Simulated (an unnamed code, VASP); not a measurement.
# Two plane-wave programs on Sc4Mo

The input INCAR:

```
ALGO = Normal
EDIFF = 1E-6
EDIFFG = -0.04
ENCUT = 600
GGA = PE
IBRION = 2
ISIF = 3
ISMEAR = 0
LASPH = T
LCHARG = F
LREAL = F
LWAVE = F
NELM = 80
NSW = 90
PREC = Accurate
SIGMA = 0.1
```

Contents of KPOINTS:

```
k-points
0
Gamma
  4 4 4
```

Contents of POSCAR:

```
Sc4Mo
1.0
   -2.9294360300      2.9294360300      2.9294360300
    2.9294360300     -2.9294360300      2.9294360300
    2.9294360300      2.9294360300     -2.9294360300
Sc Mo
4 1
Direct
    0.5000000000      0.5000000000      0.5000000000
    0.0000000000      0.0000000000      0.5000000000
    0.0000000000      0.5000000000      0.0000000000
    0.5000000000      0.0000000000      0.0000000000
    0.0000000000      0.0000000000      0.0000000000
```

Input for the unnamed code:

```yaml
crystal:
  lattice:
    - [-2.92943603, 2.92943603, 2.92943603]
    - [2.92943603, -2.92943603, 2.92943603]
    - [2.92943603, 2.92943603, -2.92943603]
  atoms:
    - { symbol: Sc, position: [0.5, 0.5, 0.5] }
    - { symbol: Sc, position: [0.0, 0.0, 0.5] }
    - { symbol: Sc, position: [0.0, 0.5, 0.0] }
    - { symbol: Sc, position: [0.5, 0.0, 0.0] }
    - { symbol: Mo, position: [0.0, 0.0, 0.0] }
basis:
  ecutwfc: 420
kpoints:
  mp_grid: { grid: [4, 4, 4] }
hamiltonian:
  xc: pbe
scf:
  occupations: { method: gaussian, width: 0.1 }
  lower_state_search: "off"
output:
  forces: true
  stress: true
  eigenvalues: true
relax:
  adjacent_minimum: "off"
  f_tol: 0.04
  max_steps: 70
  cell: { stress_tol: 0.4 }
```

Alike in both runs: task relaxation of cell and atoms; functional PBE; k mesh 4 × 4 × 4; occupations gaussian, width 0.1 eV; no spin polarisation.

|  | VASP | unnamed code |
| --- | --- | --- |
| version | VASP 6.6.1 | unnamed code |
| potentials or method | VASP PAW PBE potentials, release 64 (Sc_sv, Mo_sv), cutoff 600 eV | scalar-relativistic, plane waves, PAW |
| valence electrons in the cell | 58 | 58 |

|  | VASP | unnamed code | unnamed code less VASP |
| --- | --- | --- | --- |
| gap on the k mesh at the Fermi level, each at its own relaxed structure (eV) | none | none | - |
| relaxed volume (Å³/atom) | 25.76 | 25.77 | +0.010 |
| relaxed cell length with the largest relative difference (Å) | 5.511 | 5.511 | +0.0007 |

A gap of «none» marks a metal or a gap that the smearing closes.

The k mesh is coarse, so the values compare programs but aren't converged. Noted on VASP's run: the volume moved by over 15 %.

Time and hardware:

|  | unnamed code | VASP |
| --- | --- | --- |
| wall time | 9.2 s | not given |
| run on | 1 thread | 1 core |
| processor | Intel Xeon Platinum 8488C (Sapphire Rapids) | Intel Xeon 6975P-C (Granite Rapids) |
| launch command | `dft run input.yaml --threads 1 --pin off --max-ram 2560MiB --backend cpu --events-out ev --progress --plain --runs-dir out` | `mpirun -np 1 vasp_std > vasp.out` |

Each run was timed once on a host shared with other jobs, which can slow it. The unnamed code's time covers its whole relaxation, of 5 steps. The unnamed code was a development build. These times show the scale of the cost.
